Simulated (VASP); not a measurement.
# SiSO3 (R-3c) in VASP: single point with r2SCAN

Aim: the single point of SiSO3 with r2SCAN.

All numbers are computed with VASP 6.6.1; they aren't measurements. Logs are shortened: lines on timing, memory, paths and dates and some standing lists are left out, and cuts for length are marked.

## 1. The cell of the first run

The structure is trigonal, space group R-3c (No. 167). Conventional cell: a = 4.865 Å, b = 4.865 Å, c = 13.244 Å, α = 90.00°, β = 90.00°, γ = 120.00°. Within 2.5 Å of Si (site symmetry -3) lie 6 O at 1.85 Å. S (site symmetry 32) has 9 O at 1.96 to 2.66 Å within 2.7 Å. O (site symmetry 2) has 2 Si at 1.85 Å and 3 S at 1.96 to 2.66 Å and 8 O at 2.57 to 2.66 Å within 2.7 Å.

## 2. Single point, r2SCAN

Input file POSCAR:

```
SiSO3
1.0
    2.4326007133      4.2133880300      0.0000000000
   -2.4326007133      4.2133880300      0.0000000000
    0.0000000000     -2.8089253534      4.4147742699
Si S O
2 2 6
Direct
    0.0000000000      0.0000000000      0.0000000000
    0.5000000000      0.5000000000      0.5000000000
    0.2500000000      0.2500000000      0.7500000000
    0.7500000000      0.7500000000      0.2500000000
    0.6531727472      0.2500000000      0.7500000000
    0.8468272528      0.6531727472      0.7500000000
    0.2500000000      0.8468272528      0.7500000000
    0.3468272528      0.7500000000      0.2500000000
    0.1531727472      0.3468272528      0.2500000000
    0.7500000000      0.1531727472      0.2500000000
```

Input file INCAR.step1:

```
  PREC = Accurate
  ENCUT = 660
  ISMEAR = 0
  SIGMA = 0.165
  LREAL = False
  LASPH = True
  NELM = 120
  NBANDS = 39
  GGA = PE
  ALGO = Normal
  EDIFF = 1E-5
  LWAVE = True
  LCHARG = False
  GGA_COMPAT = False
```

Input file INCAR.step2:

```
  PREC = Accurate
  ENCUT = 660
  EDIFF = 1E-6
  ISMEAR = 0
  SIGMA = 0.165
  LREAL = False
  LASPH = True
  NELM = 120
  ALGO = Normal
  ISIF = 2
  LWAVE = False
  LCHARG = True
  METAGGA = R2SCAN
  LMIXTAU = True
  LELF = True
  LVHAR = True
  NBANDS = 39
  ISTART = 1
  GGA_COMPAT = False
```

Input file KPOINTS:

```
Automatic mesh
0
Gamma
  5 5 5
```

Potentials or basis: VASP PAW PBE potentials, release 64 (Si, S, O).

Started as:

```
cat potpaw_PBE.64/Si/POTCAR potpaw_PBE.64/S/POTCAR potpaw_PBE.64/O/POTCAR > POTCAR
cp INCAR.step1 INCAR
mpirun -np 1 vasp_std > vasp.out
cp INCAR.step2 INCAR
mpirun -np 1 vasp_std > vasp.out
```

OUTCAR:

```text
PREC = Accurate
   ENCUT = 660
   EDIFF = 1E-6
   ISMEAR = 0
   LREAL = False
   LASPH = True
   NELM = 120
   ISIF = 2
   METAGGA = R2SCAN
   ISTART = 1

 ion  position               nearest neighbor table
   1  0.000  0.000  0.000-   6 1.85   9 1.85   8 1.85   5 1.85   7 1.85  10 1.85
   2  0.500  0.500  0.500-   6 1.85   9 1.85   7 1.85  10 1.85   5 1.85   8 1.85
   3  0.250  0.250  0.750-   6 1.96   5 1.96   7 1.96
   4  0.750  0.750  0.250-   9 1.96   8 1.96  10 1.96
   5  0.653  0.250  0.750-   1 1.85   2 1.85   3 1.96
   6  0.847  0.653  0.750-   1 1.85   2 1.85   3 1.96
   7  0.250  0.847  0.750-   2 1.85   1 1.85   3 1.96
   8  0.347  0.750  0.250-   1 1.85   2 1.85   4 1.96
   9  0.153  0.347  0.250-   1 1.85   2 1.85   4 1.96
  10  0.750  0.153  0.250-   2 1.85   1 1.85   4 1.96

  LATTYP: Found a trigonal (rhomboedric) cell.
 ALAT       =     5.2326182256
 COS(alpha) =     0.5677514391

  Lattice vectors:

 A1 = (  -2.4326007133,   1.4044626766,   4.4147742699)
 A2 = (   0.0000000000,  -2.8089253534,   4.4147742699)
 A3 = (   2.4326007133,   1.4044626766,   4.4147742699)

Analysis of symmetry for initial positions (statically):
=====================================================================
 Subroutine PRICEL returns:
 Original cell was already a primitive cell.

 Routine SETGRP: Setting up the symmetry group for a
 trigonal (rhombohedral) supercell.

 Subroutine GETGRP returns: Found 12 space group operations
 (whereof  6 operations were pure point group operations)
 out of a pool of 12 trial point group operations.

The static configuration has the point symmetry S_6 .
 The point group associated with its full space group is D_3d.

Analysis of symmetry for dynamics (positions and initial velocities):
=====================================================================
 Subroutine PRICEL returns:
 Original cell was already a primitive cell.

 Routine SETGRP: Setting up the symmetry group for a
 trigonal (rhombohedral) supercell.

 Subroutine GETGRP returns: Found 12 space group operations
 (whereof  6 operations were pure point group operations)
 out of a pool of 12 trial point group operations.

The dynamic configuration has the point symmetry S_6 .
 The point group associated with its full space group is D_3d.

 Subroutine INISYM returns: Found 12 space group operations
 (whereof  6 operations are pure point group operations),
 and found     1 'primitive' translations

----------------------------------------------------------------------------------------

                                     Primitive cell

  volume of cell :      90.4984

  direct lattice vectors                    reciprocal lattice vectors
     2.432600713  4.213388030  0.000000000     0.205541336  0.118669346  0.075504049
    -2.432600713  4.213388030  0.000000000    -0.205541336  0.118669346  0.075504049
     0.000000000 -2.808925353  4.414774270     0.000000000  0.000000000  0.226512147

  length of vectors
     4.865201427  4.865201427  5.232618226     0.249059261  0.249059261  0.226512147

  position of ions in fractional coordinates (direct lattice)
     0.000000000  0.000000000  0.000000000
     0.500000000  0.500000000  0.500000000
     0.250000000  0.250000000  0.750000000
     0.750000000  0.750000000  0.250000000
     0.653172747  0.250000000  0.750000000
     0.846827253  0.653172747  0.750000000
     0.250000000  0.846827253  0.750000000
     0.346827253  0.750000000  0.250000000
     0.153172747  0.346827253  0.250000000
     0.750000000  0.153172747  0.250000000

  ion indices of the primitive-cell ions
   primitive index   ion index
                 1           1
                 2           2
                 3           3
                 4           4
                 5           5
                 6           6
                 7           7
                 8           8
                 9           9
                10          10

----------------------------------------------------------------------------------------

 KPOINTS: Automatic mesh

Automatic generation of k-mesh.
 Grid dimensions read from file:
 generate k-points for:    5    5    5

 Generating k-lattice:

  Cartesian coordinates                     Fractional coordinates (reciprocal lattice)
     0.041108267  0.023733869  0.015100810     0.200000000 -0.000000000  0.000000000
    -0.041108267  0.023733869  0.015100810    -0.000000000  0.200000000  0.000000000
     0.000000000  0.000000000  0.045302429     0.000000000  0.000000000  0.200000000

  Length of vectors
     0.049811852  0.049811852  0.045302429

  Shift w.r.t. Gamma in fractional coordinates (k-lattice)
     0.000000000  0.000000000  0.000000000

 Subroutine IBZKPT returns following result:
 ===========================================

 Found     19 irreducible k-points:

 Following reciprocal coordinates:
            Coordinates               Weight
  0.000000  0.000000  0.000000      1.000000
  0.200000 -0.000000  0.000000      6.000000
  0.400000 -0.000000  0.000000      6.000000
  0.200000  0.200000  0.000000      6.000000
  0.400000  0.200000  0.000000     12.000000
 -0.400000  0.200000  0.000000     12.000000
[... 11 lines left out ...]
  0.000000  0.000000  0.400000      2.000000
  0.200000 -0.000000  0.400000      6.000000
   k-points           NKPTS =     19   k-points in BZ     NKDIM =     19   number of bands    NBANDS=     39
   number of dos      NEDOS =    301   number of ions     NIONS =     10
   total plane-waves  NPLWV =  84672
   dimension x,y,z NGX =    42 NGY =   42 NGZ =   48
   dimension x,y,z NGXF=    84 NGYF=   84 NGZF=   96
   ions per type =               2   2   6
   NGX,Y,Z   is equivalent  to a cutoff of  14.35, 14.35, 15.25 a.u.
   NGXF,Y,Z  is equivalent  to a cutoff of  28.70, 28.70, 30.50 a.u.
 SYSTEM =  unknown system
   PREC   = accura    normal or accurate (medium, high low for compatibility)
   ISTART =      1    job   : 0-new  1-cont  2-samecut
   ICHARG =      0    charge: 1-file 2-atom 10-const
   ISPIN  =      1    spin polarized calculation?
   LNONCOLLINEAR =      F non collinear calculations
   LSORBIT =      F    spin-orbit coupling
   LASPH  =      T    aspherical Exc in radial PAW
   ENCUT  =  660.0 eV  48.51 Ry    6.96 a.u.  10.19 10.19 10.96*2*pi/ulx,y,z
   NELM   =    120;   NELMIN=  2; NELMDL=  0     # of ELM steps
   EDIFF  = 0.1E-05   stopping-criterion for ELM
   LREAL  =      F    real-space projection
   EDIFFG = 0.1E-04   stopping-criterion for IOM
   NSW    =      0    number of steps for IOM
   IBRION =     -1    ionic relax: 0-MD 1-quasi-New 2-CG
   NFREE  =      0    steps in history (QN), initial steepest desc. (CG)
   ISIF   =      2    stress and relaxation
   ISYM   =      2    0-nonsym 1-usesym 2-fastsym
   POTIM  = 0.5000    time-step for ionic-motion
   TEBEG  =    0.0;   TEEND  =   0.0 temperature during run
   PSTRESS=    0.0 pullay stress
   NELECT =      56.0000    total number of electrons
   NUPDOWN=      -1.0000    fix difference up-down
   EMIN   =  10.00;   EMAX   =-10.00  energy-range for DOS
   EFERMI =   0.00;   METHOD = LEGACY
   ISMEAR =     0;   SIGMA  =   0.17  broadening in eV -4-tet -1-fermi 0-gaus
   EFERMI_NEDOS =   21; number of points for ismear=-14 and -15
   IALGO  =     38    algorithm
   IMIX   =      4    mixing-type and parameters
     AMIX     =   0.40;   BMIX     =  1.00
     AMIX_MAG =   1.60;   BMIX_MAG =  1.00
  volume/ion in A,a.u.               =       9.05        61.07
  Fermi-wavevector in a.u.,A,eV,Ry     =   1.395053  2.636267 26.479274  1.946172
  Thomas-Fermi vector in A             =   2.518542
   LORBIT       =      0    0 simple, 1 ext, 2 COOP (PROOUT), +10 PAW based schemes
   METAGGA = R2SCAN    functional components
   LHFCALC =     F    Hartree Fock is set to
   AEXX    =    0.0000 exact exchange contribution
   IVDW    =     0    specifies the selected vdW correction
   LEPSILON=     F    determine dielectric tensor
   LRPA    =     F    only Hartree local field effects (RPA)
 non-spin polarized calculation
 Gauss-broadening in eV      SIGMA  =   0.17
  energy-cutoff  :      660.00
  volume of cell :       90.50
 maximum number of plane-waves:      3507
 NGX is ok and might be reduce to    42

 number of electron      55.9999999 magnetization

 Free energy of the ion-electron system (eV)
  ---------------------------------------------------
  ext. energy  EPLUGINS =         0.00000000
  ---------------------------------------------------
  free energy    TOTEN  =       -79.01691038 eV

  energy without entropy =      -79.00142553  energy(sigma->0) =      -79.00916795

 E-fermi :   9.7909     XC(G=0): -12.6622

 val. band max:        9.7472250945   @ k =   0.2000  -0.0000   0.0000
 cond. band min:       9.8871873215   @ k =  -0.4000   0.2000   0.0000
 fundamental gap:      0.1399622270
 Fermi energy:         9.7908823847

 k-point     1 :       0.0000    0.0000    0.0000
  band No.  band energies     occupation
      1     -15.4136      2.00000
      2     -13.0189      2.00000
      3     -12.5276      2.00000
      4     -12.5276      2.00000
      5     -11.9555      2.00000
      6     -11.9555      2.00000
[... 31 lines left out ...]
     38      17.6590      0.00000
     39      18.7739      0.00000

 k-point     2 :       0.2000   -0.0000    0.0000
  band No.  band energies     occupation
      1     -15.1862      2.00000
      2     -12.9622      2.00000
      3     -12.7993      2.00000
      4     -12.5487      2.00000
      5     -12.1176      2.00000
      6     -12.0431      2.00000
[... 31 lines left out ...]
     38      18.4053      0.00000
     39      18.7690      0.00000

 k-point     3 :       0.4000   -0.0000    0.0000
  band No.  band energies     occupation
      1     -14.5480      2.00000
      2     -13.6605      2.00000
      3     -12.6427      2.00000
      4     -12.5390      2.00000
      5     -12.3800      2.00000
      6     -12.2981      2.00000
[... 31 lines left out ...]
     38      19.2455      0.00000
     39      19.6109      0.00000

 k-point     4 :       0.2000    0.2000    0.0000
  band No.  band energies     occupation
      1     -15.1292      2.00000
      2     -13.0355      2.00000
      3     -12.6659      2.00000
      4     -12.6516      2.00000
      5     -12.2436      2.00000
      6     -12.0001      2.00000
[... 31 lines left out ...]
     38      18.4078      0.00000
     39      18.7497      0.00000
[... 544 lines left out ...]
     38      19.5205      0.00000
     39      19.9684      0.00000

 k-point    18 :       0.0000    0.0000    0.4000
  band No.  band energies     occupation
      1     -14.7381      2.00000
      2     -14.0240      2.00000
      3     -12.3567      2.00000
      4     -12.3567      2.00000
      5     -12.1812      2.00000
      6     -12.1812      2.00000
[... 31 lines left out ...]
     38      18.9046      0.00000
     39      19.5353      0.00000

 k-point    19 :       0.2000   -0.0000    0.4000
  band No.  band energies     occupation
      1     -14.3356      2.00000
      2     -14.1109      2.00000
      3     -12.7674      2.00000
      4     -12.5228      2.00000
      5     -12.1947      2.00000
      6     -12.1250      2.00000
[... 31 lines left out ...]
     38      18.9819      0.00000
     39      19.9536      0.00000

------------------------ aborting loop because EDIFF is reached ----------------------------------------

  FORCE on cell =-STRESS in cart. coord.  units (eV):
  Direction    XX          YY          ZZ          XY          YZ          ZX
  --------------------------------------------------------------------------------------
  -------------------------------------------------------------------------------------
  Total       -0.3481847     -0.3481847     -0.2196178      0.0000000      0.0000000     -0.0000000
  in kB       -6.1642394     -6.1642394     -3.8880991      0.0000000      0.0000000     -0.0000000
  external PRESSURE =      -5.4055260 kB  Pullay stress =       0.0000000 kB

 VOLUME and BASIS-vectors are now :
 -----------------------------------------------------------------------------
  energy-cutoff  :      660.00
  volume of cell :       90.50
      direct lattice vectors                 reciprocal lattice vectors
     2.432600713  4.213388030  0.000000000     0.205541336  0.118669346  0.075504049
    -2.432600713  4.213388030  0.000000000    -0.205541336  0.118669346  0.075504049
     0.000000000 -2.808925353  4.414774270     0.000000000  0.000000000  0.226512147

 POSITION                                       TOTAL-FORCE (eV/Angst)
 -----------------------------------------------------------------------------------
      0.00000      0.00000      0.00000        -0.000000     -0.000000      0.000000
      0.00000      2.80893      2.20739        -0.000000     -0.000000      0.000000
      0.00000     -0.00000      3.31108        -0.000000     -0.000000     -0.000000
      0.00000      5.61785      1.10369        -0.000000     -0.000000     -0.000000
      0.98076      1.69872      3.31108        -0.022220     -0.038486     -0.000000
      0.47108      4.21339      3.31108         0.044440     -0.000000     -0.000000
     -1.45184      2.51466      3.31108        -0.022220      0.038486     -0.000000
     -0.98076      3.91913      1.10369         0.022220      0.038486      0.000000
     -0.47108      1.40446      1.10369        -0.044440     -0.000000      0.000000
      1.45184      3.10319      1.10369         0.022220     -0.038486      0.000000
 -----------------------------------------------------------------------------------
    total drift:                                0.000000     -0.000000      0.000000

  FREE ENERGIE OF THE ION-ELECTRON SYSTEM (eV)
  ---------------------------------------------------
  free  energy   TOTEN  =       -79.0169103809 eV

  energy  without entropy=      -79.0014255274  energy(sigma->0) =      -79.00916795
```

It took 5.7 min on 1 thread of Intel Xeon 8481C, shared host; peak memory 0.34 GiB.

Results:

| Quantity | Value |
| --- | --- |
| Free energy | -79.0169 eV |
| Pressure | -0.5 GPa |
| Largest force | 0.044 eV/Å |
| Band gap on the k mesh | zero (bands 28 and 29 overlap by 0.19 eV) |

Forces on the atoms (eV/Å):
```
Si   0.000  0.000  0.000
Si   0.000  0.000  0.000
S    0.000  0.000  0.000
S    0.000  0.000  0.000
O   -0.022 -0.038  0.000
O    0.044  0.000  0.000
O   -0.022  0.038  0.000
O    0.022  0.038  0.000
O   -0.044  0.000  0.000
O    0.022 -0.038  0.000
```

Stress tensor (GPa, compression positive):
```
-0.62  0.00  0.00
 0.00 -0.62  0.00
 0.00  0.00 -0.39
```

Caveat: the PAW data sets were made with another functional, which shifts forces and pressure a little.

The gap in the log of VASP goes by the Fermi energy; the results here count the filled bands.